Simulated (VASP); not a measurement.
# NiO (Fm-3m) in VASP: further runs

NiO is run at these levels: PBE+U; tasks: single point.

All numbers are computed with VASP 6.6.1; they aren't measurements. Logs are shortened: lines on timing, memory, paths and dates and some standing lists are left out, and cuts for length are marked.

### Step 1. The cell of the first run

The structure is cubic, space group Fm-3m (No. 225). Conventional cell: a = 4.177 Å, b = 4.177 Å, c = 4.177 Å, α = 90.00°, β = 90.00°, γ = 90.00°. O (site symmetry m-3m) has 6 Ni at 2.09 Å within 2.8 Å. Ni (site symmetry m-3m) has 6 O at 2.09 Å within 2.8 Å.

### Step 2. Single point, PBE+U, collinear spin, ferromagnetic start

Contents of INCAR:

```
SYSTEM = NiO
PREC     = Accurate       ! precision mode
ENCUT    = 700            ! plane-wave cutoff, eV
EDIFF    = 1E-6           ! SCF threshold, eV
ISMEAR   = -1             ! smearing method
SIGMA    = 0.03           ! smearing width, eV
LREAL    = .False.        ! projectors in reciprocal space
LASPH    = .True.         ! aspherical terms in the spheres
NELM     = 200            ! most SCF steps
ALGO     = Normal         ! electronic algorithm
ISIF     = 2              ! what is computed and relaxed
LWAVE    = .False.        ! write WAVECAR
LCHARG   = .True.         ! write CHGCAR
ISPIN    = 2              ! spin polarisation
MAGMOM   = 0 0 2 2        ! initial moments
LORBIT   = 11             ! projections on sites
LMAXMIX  = 4              ! l up to which the mixer works
LDAU     = .True.         ! DFT+U
LDAUTYPE = 2            
LDAUL    = -1 2           ! shell
LDAUU    = 0 6.6          ! U, eV
LDAUJ    = 0 0          
LDAUPRINT= 1            
GGA      = PE             ! functional
LELF     = .True.         ! ELF
LVHAR    = .True.       
NBANDS   = 36             ! bands
GGA_COMPAT= .False.
```

Contents of KPOINTS:

```
regular mesh
0
Gamma
  8 8 8
  0 0 0
```

Contents of POSCAR:

```
NiO
1.0
    4.1771000000      2.0885500000      2.0885500000
    2.0885500000      4.1771000000      2.0885500000
    2.0885500000      2.0885500000      4.1771000000
O Ni
2 2
Direct
    0.2500000000      0.2500000000      0.2500000000
    0.7500000000      0.7500000000      0.7500000000
    0.0000000000      0.0000000000      0.0000000000
    0.5000000000      0.5000000000      0.5000000000
```

Potentials or basis: VASP PAW PBE potentials, release 64 (O, Ni_sv_GW).

Launch:

```sh
$ cat potpaw_PBE.64/O/POTCAR potpaw_PBE.64/Ni_sv_GW/POTCAR > POTCAR
$ mpirun -np 1 vasp_std > vasp.out
```

OUTCAR:

```text
SYSTEM = NiO
   PREC = Accurate
   ENCUT = 700
   EDIFF = 1E-6
   ISMEAR = -1
   LREAL = .False.
   LASPH = .True.
   NELM = 200
   ISIF = 2
   ISPIN = 2
   LORBIT = 11
   GGA = PE

 ion  position               nearest neighbor table
   1  0.250  0.250  0.250-   3 2.09   3 2.09   3 2.09   4 2.09   4 2.09   4 2.09
   2  0.750  0.750  0.750-   4 2.09   4 2.09   4 2.09   3 2.09   3 2.09   3 2.09
   3  0.000  0.000  0.000-   2 2.09   2 2.09   2 2.09   1 2.09   1 2.09   1 2.09
   4  0.500  0.500  0.500-   1 2.09   1 2.09   1 2.09   2 2.09   2 2.09   2 2.09

  LATTYP: Found a trigonal (rhomboedric) cell.
 ALAT       =     5.1158818023
 COS(alpha) =     0.8333333333

  Lattice vectors:

 A1 = (   4.1771000000,   2.0885500000,   2.0885500000)
 A2 = (   2.0885500000,   4.1771000000,   2.0885500000)
 A3 = (   2.0885500000,   2.0885500000,   4.1771000000)

Analysis of symmetry for initial positions (statically):
=====================================================================
 Subroutine PRICEL returns following result:

  LATTYP: Found a face centered cubic cell.
 ALAT       =     4.1771000000
[... 12 lines left out ...]
 Subroutine GETGRP returns: Found 12 space group operations
 (whereof 12 operations were pure point group operations)
 out of a pool of 12 trial point group operations.

The static configuration has the point symmetry D_3d.

Analysis of symmetry for dynamics (positions and initial velocities):
=====================================================================
 Subroutine PRICEL returns following result:

  LATTYP: Found a face centered cubic cell.
 ALAT       =     4.1771000000
[... 12 lines left out ...]
 Subroutine GETGRP returns: Found 12 space group operations
 (whereof 12 operations were pure point group operations)
 out of a pool of 12 trial point group operations.

The dynamic configuration has the point symmetry D_3d.

Analysis of structural, dynamic, and magnetic symmetry:
=====================================================================
 Subroutine PRICEL returns following result:

  LATTYP: Found a face centered cubic cell.
 ALAT       =     4.1771000000
[... 12 lines left out ...]
 Subroutine GETGRP returns: Found 12 space group operations
 (whereof 12 operations were pure point group operations)
 out of a pool of 12 trial point group operations.

The overall configuration has the point symmetry D_3d.

 Subroutine INISYM returns: Found 12 space group operations
 (whereof 12 operations are pure point group operations),
 and found     2 'primitive' translations

----------------------------------------------------------------------------------------

                                     Primitive cell

  volume of cell :      18.2207

  direct lattice vectors                    reciprocal lattice vectors
     0.000000000 -2.088550000  2.088550000     0.239400541 -0.239400541  0.239400541
    -2.088550000 -0.000000000  2.088550000    -0.239400541  0.239400541  0.239400541
    -2.088550000 -2.088550000  0.000000000    -0.239400541 -0.239400541 -0.239400541

  length of vectors
[... 140 lines left out ...]
  0.0000 -0.0000  0.0924 -0.0000 -0.0000
  0.0000  0.0000 -0.0000  0.9323 -0.0000
 -0.0000  0.0000 -0.0000 -0.0000  0.0924

 occupancies and eigenvectors

  o =  0.0924  v =  0.0000  0.0000  0.0000  0.0000  0.0000  0.0000 -0.0000 -0.0023  0.0000  1.0000      0.0000  0.0000  0.0000  0.0000  0.0000  0.0000  0.0000  0.0000  0.0000  0.0000
  o =  0.0924  v =  0.0000  0.0000  0.0000  0.0000  0.0000  0.0000 -0.0000 -1.0000 -0.0000 -0.0023      0.0000  0.0000  0.0000  0.0000  0.0000  0.0000  0.0000  0.0000  0.0000  0.0000
  o =  0.9323  v =  0.0000  0.0000  0.0000  0.0000  0.0000  0.5706  0.2205  0.0000 -0.7911  0.0000      0.0000  0.0000  0.0000  0.0000  0.0000  0.0000  0.0000  0.0000  0.0000  0.0000
  o =  0.9323  v =  0.0000  0.0000  0.0000  0.0000  0.0000  0.5840 -0.7862  0.0000  0.2021 -0.0000      0.0000  0.0000  0.0000  0.0000  0.0000  0.0000  0.0000  0.0000  0.0000  0.0000
  o =  0.9323  v =  0.0000  0.0000  0.0000  0.0000  0.0000 -0.5774 -0.5774 -0.0000 -0.5774 -0.0000      0.0000  0.0000  0.0000  0.0000  0.0000  0.0000  0.0000  0.0000  0.0000  0.0000
  o =  0.9393  v = -0.5830 -0.2035  0.0003  0.7866  0.0003  0.0000  0.0000  0.0000  0.0000  0.0000      0.0000  0.0000  0.0000  0.0000  0.0000  0.0000  0.0000  0.0000  0.0000  0.0000
  o =  0.9393  v = -0.5716  0.7907  0.0003 -0.2191 -0.0003  0.0000  0.0000  0.0000  0.0000  0.0000      0.0000  0.0000  0.0000  0.0000  0.0000  0.0000  0.0000  0.0000  0.0000  0.0000
  o =  0.9393  v =  0.5774  0.5774  0.0000  0.5774 -0.0000  0.0000  0.0000  0.0000  0.0000  0.0000      0.0000  0.0000  0.0000  0.0000  0.0000  0.0000  0.0000  0.0000  0.0000  0.0000
  o =  0.9703  v =  0.0000  0.0003 -0.0000 -0.0003  1.0000  0.0000  0.0000  0.0000  0.0000  0.0000      0.0000  0.0000  0.0000  0.0000  0.0000  0.0000  0.0000  0.0000  0.0000  0.0000
  o =  0.9703  v = -0.0003  0.0002 -1.0000  0.0002 -0.0000  0.0000  0.0000  0.0000  0.0000  0.0000      0.0000  0.0000  0.0000  0.0000  0.0000  0.0000  0.0000  0.0000  0.0000  0.0000

atom =   4  type =  2  l = 2

 onsite density matrix

spin component  1

  0.9393  0.0000  0.0000  0.0000  0.0000
  0.0000  0.9393 -0.0000  0.0000  0.0000
  0.0000 -0.0000  0.9703 -0.0000  0.0000
  0.0000  0.0000 -0.0000  0.9393 -0.0000
  0.0000  0.0000  0.0000 -0.0000  0.9703

spin component  2

  0.9323  0.0000  0.0000  0.0000 -0.0000
  0.0000  0.9323 -0.0000  0.0000  0.0000
  0.0000 -0.0000  0.0924 -0.0000  0.0000
  0.0000  0.0000 -0.0000  0.9323 -0.0000
 -0.0000  0.0000  0.0000 -0.0000  0.0924

 occupancies and eigenvectors

  o =  0.0924  v =  0.0000  0.0000  0.0000  0.0000  0.0000  0.0000 -0.0000 -1.0000 -0.0000  0.0000      0.0000  0.0000  0.0000  0.0000  0.0000  0.0000  0.0000  0.0000  0.0000  0.0000
  o =  0.0924  v =  0.0000  0.0000  0.0000  0.0000  0.0000  0.0000  0.0000 -0.0000 -0.0000 -1.0000      0.0000  0.0000  0.0000  0.0000  0.0000  0.0000  0.0000  0.0000  0.0000  0.0000
  o =  0.9323  v =  0.0000  0.0000  0.0000  0.0000  0.0000 -0.8165  0.4082 -0.0001  0.4082  0.0000      0.0000  0.0000  0.0000  0.0000  0.0000  0.0000  0.0000  0.0000  0.0000  0.0000
  o =  0.9323  v =  0.0000  0.0000  0.0000  0.0000  0.0000  0.0000 -0.7071  0.0000  0.7071 -0.0001      0.0000  0.0000  0.0000  0.0000  0.0000  0.0000  0.0000  0.0000  0.0000  0.0000
  o =  0.9323  v =  0.0000  0.0000  0.0000  0.0000  0.0000 -0.5774 -0.5774 -0.0000 -0.5774 -0.0000      0.0000  0.0000  0.0000  0.0000  0.0000  0.0000  0.0000  0.0000  0.0000  0.0000
  o =  0.9393  v =  0.1452  0.6232 -0.0001 -0.7684 -0.0004  0.0000  0.0000  0.0000  0.0000  0.0000      0.0000  0.0000  0.0000  0.0000  0.0000  0.0000  0.0000  0.0000  0.0000  0.0000
  o =  0.9393  v =  0.8035 -0.5275 -0.0004 -0.2760  0.0001  0.0000  0.0000  0.0000  0.0000  0.0000      0.0000  0.0000  0.0000  0.0000  0.0000  0.0000  0.0000  0.0000  0.0000  0.0000
  o =  0.9393  v = -0.5774 -0.5774 -0.0000 -0.5774  0.0000  0.0000  0.0000  0.0000  0.0000  0.0000      0.0000  0.0000  0.0000  0.0000  0.0000  0.0000  0.0000  0.0000  0.0000  0.0000
  o =  0.9703  v =  0.0000  0.0003 -0.0000 -0.0003  1.0000  0.0000  0.0000  0.0000  0.0000  0.0000      0.0000  0.0000  0.0000  0.0000  0.0000  0.0000  0.0000  0.0000  0.0000  0.0000
  o =  0.9703  v =  0.0003 -0.0002  1.0000 -0.0002  0.0000  0.0000  0.0000  0.0000  0.0000  0.0000      0.0000  0.0000  0.0000  0.0000  0.0000  0.0000  0.0000  0.0000  0.0000  0.0000

 number of electron      48.0000012 magnetization       3.9999881

 Free energy of the ion-electron system (eV)
  ---------------------------------------------------
  ext. energy  EPLUGINS =         0.00000000
  ---------------------------------------------------
  free energy    TOTEN  =       -20.20830502 eV

  energy without entropy =      -20.20830502  energy(sigma->0) =      -20.20830502

 E-fermi :   7.0144     XC(G=0): -13.0050

 val. band max:        6.2564906414   @ k =   0.0000   0.0000   0.0000
 cond. band min:       8.6345704856   @ k =   0.0000   0.0000   0.0000
 fundamental gap:      2.3780798443
 Fermi energy:         7.0143870391

 spin component 1

 k-point     1 :       0.0000    0.0000    0.0000
  band No.  band energies     occupation
      1     -97.7618      1.00000
      2     -97.7598      1.00000
      3     -58.1698      1.00000
      4     -58.1440      1.00000
      5     -58.1440      1.00000
      6     -58.1398      1.00000
[... 1865 lines left out ...]
     35      24.2575      0.00000
     36      29.2236      0.00000

 [... further k-points ...]

------------------------ aborting loop because EDIFF is reached ----------------------------------------

  FORCE on cell =-STRESS in cart. coord.  units (eV):
  Direction    XX          YY          ZZ          XY          YZ          ZX
  --------------------------------------------------------------------------------------
  -------------------------------------------------------------------------------------
  Total        2.4838034      2.4838034      2.4838034     -0.0017083     -0.0017083     -0.0017083
  in kB      109.2026498    109.2026498    109.2026498     -0.0751065     -0.0751065     -0.0751065
  external PRESSURE =     109.2026498 kB  Pullay stress =       0.0000000 kB

 VOLUME and BASIS-vectors are now :
 -----------------------------------------------------------------------------
  energy-cutoff  :      700.00
  volume of cell :       36.44
      direct lattice vectors                 reciprocal lattice vectors
     4.177100000  2.088550000  2.088550000     0.359100812 -0.119700271 -0.119700271
     2.088550000  4.177100000  2.088550000    -0.119700271  0.359100812 -0.119700271
     2.088550000  2.088550000  4.177100000    -0.119700271 -0.119700271  0.359100812

 POSITION                                       TOTAL-FORCE (eV/Angst)
 -----------------------------------------------------------------------------------
      2.08855      2.08855      2.08855         0.000000      0.000000      0.000000
      6.26565      6.26565      6.26565         0.000000      0.000000     -0.000000
      0.00000      0.00000      0.00000        -0.000000     -0.000000     -0.000000
      4.17710      4.17710      4.17710        -0.000000     -0.000000     -0.000000
 -----------------------------------------------------------------------------------
    total drift:                                0.000000     -0.000000     -0.000000

  FREE ENERGIE OF THE ION-ELECTRON SYSTEM (eV)
  ---------------------------------------------------
  free  energy   TOTEN  =       -20.2083050210 eV

  energy  without entropy=      -20.2083050210  energy(sigma->0) =      -20.20830502

 total charge

# of ion       s       p       d       f       tot
--------------------------------------------------
    1        1.544   3.505   0.000   0.000   5.049
    2        1.544   3.505   0.000   0.000   5.049
    3        2.161   6.230   7.715   0.010  16.116
    4        2.161   6.230   7.715   0.010  16.116
--------------------------------------------------
tot          7.410  19.471  15.429   0.020  42.330

 magnetization (x)

# of ion       s       p       d       f       tot
--------------------------------------------------
    1        0.022   0.144   0.000   0.000   0.166
    2        0.022   0.144   0.000   0.000   0.166
    3        0.010   0.013   1.774   0.001   1.798
    4        0.010   0.013   1.774   0.001   1.798
--------------------------------------------------
tot          0.064   0.313   3.548   0.002   3.928
```

It took 13 min on 1 thread of Intel Xeon Platinum 8259CL at 2.50GHz (Skylake/Cascade Lake), shared host; peak memory 0.55 GiB.

Results:

| Property | Result |
| --- | --- |
| Free energy | -20.2083 eV |
| Pressure | 10.9 GPa |
| Band gap on the k mesh | 2.38 eV |
| Net moment | 4.00 μB per cell |
| Site moments | O +0.17; Ni +1.80 μB |
| Valence electrons inside the program's atomic spheres | O 5.05; Ni 16.12 |

Levels at points of the mesh, in eV from the valence-band top:
Spin up:
| k point | band 23 | band 24 | band 25 | band 26 | band 27 | band 28 | band 29 | band 30 |
| --- | --- | --- | --- | --- | --- | --- | --- | --- |
| (0.00, 0.00, 0.00) | -1.71 | -1.71 | 0.00 | 0.00 | 2.38 | 6.35 | 10.92 | 14.66 |
| (0.50, 0.00, 0.00) | -1.94 | -1.94 | -1.36 | -1.36 | 8.24 | 8.24 | 10.47 | 10.47 |
| (0.50, 0.50, 0.00) | -3.10 | -3.04 | 0.00 | 0.00 | 6.35 | 6.72 | 10.92 | 11.61 |
| (0.50, 0.50, 0.50) | -0.76 | -0.76 | -0.76 | -0.76 | 5.18 | 5.18 | 12.68 | 12.68 |
Spin down:
| k point | band 20 | band 21 | band 22 | band 23 | band 24 | band 25 |
| --- | --- | --- | --- | --- | --- | --- |
| (0.00, 0.00, 0.00) | -1.39 | -1.39 | -1.39 | 2.73 | 2.92 | 2.92 |
| (0.50, 0.00, 0.00) | -2.26 | -2.22 | -2.22 | 4.30 | 4.30 | 4.31 |
| (0.50, 0.50, 0.00) | -2.08 | -2.06 | -2.06 | 3.45 | 3.92 | 5.32 |
| (0.50, 0.50, 0.50) | -1.93 | -1.93 | -1.93 | 4.18 | 4.18 | 4.18 |

Eigenvalues of the final occupation matrices:
| site | spin | trace | eigenvalues |
| --- | --- | --- | --- |
| site 3 d | 1 | 4.76 | 0.94 0.94 0.94 0.97 0.97 |
| site 3 d | 2 | 2.98 | 0.09 0.09 0.93 0.93 0.93 |
| site 4 d | 1 | 4.76 | 0.94 0.94 0.94 0.97 0.97 |
| site 4 d | 2 | 2.98 | 0.09 0.09 0.93 0.93 0.93 |

Caveat: the cell stands under pressure. The state reached can hang on the start; a lower one may exist.

### Step 3. Single point, PBE+U, collinear spin, ferromagnetic start

Contents of INCAR:

```
SYSTEM = NiO
PREC = Accurate
ENCUT = 700
EDIFF = 1E-6
ISMEAR = -1
SIGMA = 0.03
LREAL = .False.
LASPH = .True.
NELM = 200
ALGO = Normal
ISIF = 2
LWAVE = .False.
LCHARG = .True.
ISPIN = 2
MAGMOM = 0.22 0.22 1.9 1.9
LORBIT = 11
LMAXMIX = 4
LDAU = .True.
LDAUTYPE = 2
LDAUL = -1 2
LDAUU = 0 6.6
LDAUJ = 0 0
LDAUPRINT = 1
GGA = PE
LELF = .True.
LVHAR = .True.
NBANDS = 36
GGA_COMPAT = .False.
```

KPOINTS is that of step 2.

POSCAR is that of step 2.

Potentials or basis: VASP PAW PBE potentials, release 64 (O, Ni_sv_GW).

Launch:

```sh
$ cat potpaw_PBE.64/O/POTCAR potpaw_PBE.64/Ni_sv_GW/POTCAR > POTCAR
$ mpirun -np 1 vasp_std > vasp.out
```

Wall time 23 min (1 thread of AMD EPYC 7R43 (Zen 3), shared host); peak memory 0.5 GiB.

It converged, with:

- Free energy: -20.2083 eV
- Pressure: 10.9 GPa
- Band gap on the k mesh: 2.38 eV
- Net moment: 4.00 μB per cell
- Site moments: O +0.17; Ni +1.80 μB
- Valence electrons inside the program's atomic spheres: O 5.05; Ni 16.12

Levels at points of the mesh, in eV from the valence-band top:
Spin up:
```tsv
k point	band 23	band 24	band 25	band 26	band 27	band 28	band 29	band 30
(0.00, 0.00, 0.00)	-1.71	-1.71	0.00	0.00	2.38	6.35	10.92	14.66
(0.50, 0.00, 0.00)	-1.94	-1.94	-1.36	-1.36	8.24	8.24	10.47	10.47
(0.50, 0.50, 0.00)	-3.10	-3.04	0.00	0.00	6.35	6.72	10.92	11.61
(0.50, 0.50, 0.50)	-0.76	-0.76	-0.76	-0.76	5.18	5.18	12.68	12.68
```
Spin down:
```csv
k point,band 20,band 21,band 22,band 23,band 24,band 25
"(0.00, 0.00, 0.00)",-1.39,-1.39,-1.39,2.73,2.92,2.92
"(0.50, 0.00, 0.00)",-2.26,-2.22,-2.22,4.30,4.30,4.30
"(0.50, 0.50, 0.00)",-2.08,-2.06,-2.06,3.45,3.91,5.32
"(0.50, 0.50, 0.50)",-1.93,-1.93,-1.93,4.18,4.18,4.18
```

Eigenvalues of the final occupation matrices:
```csv
site,spin,trace,eigenvalues
site 3 d,1,4.76,0.94 0.94 0.94 0.97 0.97
site 3 d,2,2.98,0.09 0.09 0.93 0.93 0.93
site 4 d,1,4.76,0.94 0.94 0.94 0.97 0.97
site 4 d,2,2.98,0.09 0.09 0.93 0.93 0.93
```

Caveat: the cell stands under pressure. A k mesh can miss the band edges.
